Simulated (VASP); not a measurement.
Write the native input for VASP 6.6.1 that does the following.

* Task: single point
* Functional: PBE
* Potentials or basis: VASP PAW PBE potentials, release 64 (Nb_sv, In_d, Se)
* Cutoff: 520 eV
* k mesh: 3 × 3 × 4
* Occupations: gaussian, width 0.1 eV
* Spin: collinear spin
* Starting moments: [0.75, -0.02, -0.08, -0.08, -0.15, -0.15] μB
* Dipole correction: no
* Further INCAR settings: ALGO = Normal; EDIFF = 1e-06; NBANDS = 38

The structure of NbInSe4 lies in POSCAR:

```
NbInSe4
1.0
    4.9445609516      0.0000000000      0.0000000000
   -2.4722804758      4.2821153947      0.0000000000
    0.0000000000      0.0000000000      6.2844066942
Nb In Se
1 1 4
Direct
    0.0000000000      0.0000000000      0.0000000000
    0.0000000000      0.0000000000      0.5000000000
    0.3333333333      0.6666666667      0.0000000000
    0.6666666667      0.3333333333      0.0000000000
    0.3333333333      0.6666666667      0.5000000000
    0.6666666667      0.3333333333      0.5000000000
```

The cell was generated, and may not be a known phase.

One way to write it, as run:

INCAR

```
SYSTEM = NbInSe4
PREC     = Accurate       ! precision mode
ENCUT    = 520            ! plane-wave cutoff, eV
EDIFF    = 1E-6           ! SCF threshold, eV
ISMEAR   = 0              ! smearing method
SIGMA    = 0.1            ! smearing width, eV
LREAL    = .False.        ! projectors in reciprocal space
LASPH    = .True.         ! aspherical terms in the spheres
NELM     = 150            ! most SCF steps
ALGO     = Normal         ! electronic algorithm
ISIF     = 2              ! what is computed and relaxed
LWAVE    = .False.        ! write WAVECAR
LCHARG   = .False.        ! write CHGCAR
ISPIN    = 2              ! spin polarisation
MAGMOM   = 0.75 -0.02 -0.08 -0.08 -0.15 -0.15 ! initial moments
LORBIT   = 11             ! projections on sites
LMAXMIX  = 4              ! l up to which the mixer works
GGA      = PE             ! functional
NBANDS   = 38             ! bands
```

KPOINTS

```
regular mesh
0
Gamma
  3 3 4
  0 0 0
```

Potentials or basis: VASP PAW PBE potentials, release 64 (Nb_sv, In_d, Se).

Run with:

```sh
$ cat potpaw_PBE.64/Nb_sv/POTCAR potpaw_PBE.64/In_d/POTCAR potpaw_PBE.64/Se/POTCAR > POTCAR
$ mpirun -np 1 vasp_std > vasp.out
```

Results of the run:

| Quantity | Value |
| --- | --- |
| Pressure | -0.7 GPa |
| Band gap on the k mesh | zero (filled and empty bands overlap) |
| Net moment | 0.00 μB per cell |
| Valence electrons inside the program's atomic spheres | Nb 10.44; In 11.41; Se 3.73, 3.71 (each value once) |

Caveat: the k points lie up to 0.49 Å⁻¹ apart, too coarse for converged energies and pressures of a metal; spin-orbit coupling is left out, which moves the levels of the heavy elements.

It took 110 s on 1 thread of Intel(R) Xeon(R) 6975P-C (Granite Rapids), with other jobs on the host, peak memory 0.35 GiB.
